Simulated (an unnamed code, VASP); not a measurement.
## One calculation of ReCl, two programs

The input INCAR:

```
SYSTEM = ReCl
  ALGO = Normal
  EDIFF = 1E-6
  ENCUT = 520
  GGA = PE
  ISIF = 2
  ISMEAR = 0
  ISPIN = 2
  LASPH = .TRUE.
  LCHARG = .FALSE.
  LMAXMIX = 4
  LORBIT = 11
  LREAL = .FALSE.
  LWAVE = .FALSE.
  MAGMOM = 1 1 0 0
  NBANDS = 26
  NELM = 150
  PREC = Accurate
  SIGMA = 0.1
```

KPOINTS

```
k-points
0
G
  6 6 4
  0 0 0
```

File POSCAR:

```
ReCl
1.0
    3.9968595264      0.0000000000      0.0000000000
   -1.9984297631      3.4613818852      0.0000000000
    0.0000000000      0.0000000000      6.4008326988
Re Cl
2 2
Direct
    0.3333333333      0.6666666667      0.0000000000
    0.6666666667      0.3333333333      0.5000000000
    0.3333333333      0.6666666667      0.3821000000
    0.6666666667      0.3333333333      0.8821000000
```

Input for the unnamed code:

```yaml
crystal:
  lattice:
    - [3.9968595264, 0.0, 0.0]
    - [-1.9984297631, 3.4613818852, 0.0]
    - [0.0, 0.0, 6.4008326988]
  atoms:
    - { symbol: Re, position: [0.3333333333, 0.6666666667, 0.0], spin: 1.0 }
    - { symbol: Re, position: [0.6666666667, 0.3333333333, 0.5], spin: 1.0 }
    - { symbol: Cl, position: [0.3333333333, 0.6666666667, 0.3821] }
    - { symbol: Cl, position: [0.6666666667, 0.3333333333, 0.8821] }
basis:
  ecutwfc: 420
kpoints:
  mp_grid: { grid: [6, 6, 4] }
hamiltonian:
  xc: pbe
scf:
  occupations: { method: gaussian, width: 0.1 }
  lower_state_search: "off"
output:
  forces: true
  stress: true
  eigenvalues: true
  populations: true
magnetization:
  spin_polarized: true
```

Alike in both runs: task single point; functional PBE; k mesh 6 × 6 × 4; occupations gaussian, width 0.1 eV; collinear spin.

|  | VASP | unnamed code |
| --- | --- | --- |
| version | VASP 6.6.1 | unnamed code |
| potentials or method | VASP PAW PBE potentials, release 64 (Re, Cl) | scalar-relativistic, plane waves, PAW |
| plane-wave cutoff (eV) | 520 | 420 |
| valence electrons in the cell | 28 | 44 |

|  | VASP | unnamed code | unnamed code less VASP |
| --- | --- | --- | --- |
| gap on the k mesh at the Fermi level (eV) | none | none | - |
| pressure (GPa) | -14.2 | -14.9 | -0.64 |
| traceless stress, the component that is largest in VASP (GPa) | 4.29 | 4.35 | +0.055 |
| rms of the force components (eV/Å) | 0.026 | 0.022 | -0.0040 |
| net moment per atom (μB) | 0.00 | 0.00 | 0.000 |

Atom by atom the forces differ by 0.004 eV/Å (rms over components). A gap of «none» marks a metal or a gap that the smearing closes. With one functional, cell and mesh, what is left measures potentials, basis and numerics. VASP's potentials hold 28 valence electrons a cell and the unnamed code's 44, so a difference there can come from the potentials and not from the codes. The unnamed code's warnings: seeded moment not kept.

Spin-orbit coupling is off throughout.

Time and hardware:

|  | unnamed code | VASP |
| --- | --- | --- |
| wall time | 20 s | not given |
| run on | 1 thread | 1 core |
| processor | Arm Neoverse V1 | Intel Xeon 6975P-C (Granite Rapids) |
| launch command | `dft run input.yaml --threads 1 --pin off --max-ram 2560MiB --backend cpu --events-out ev --progress --plain --runs-dir out` | `mpirun -np 1 vasp_std > vasp.out` |

Each run was timed once on a host shared with other jobs, which can slow it. A run may also have computed things that aren't shown. The unnamed code was a development build.
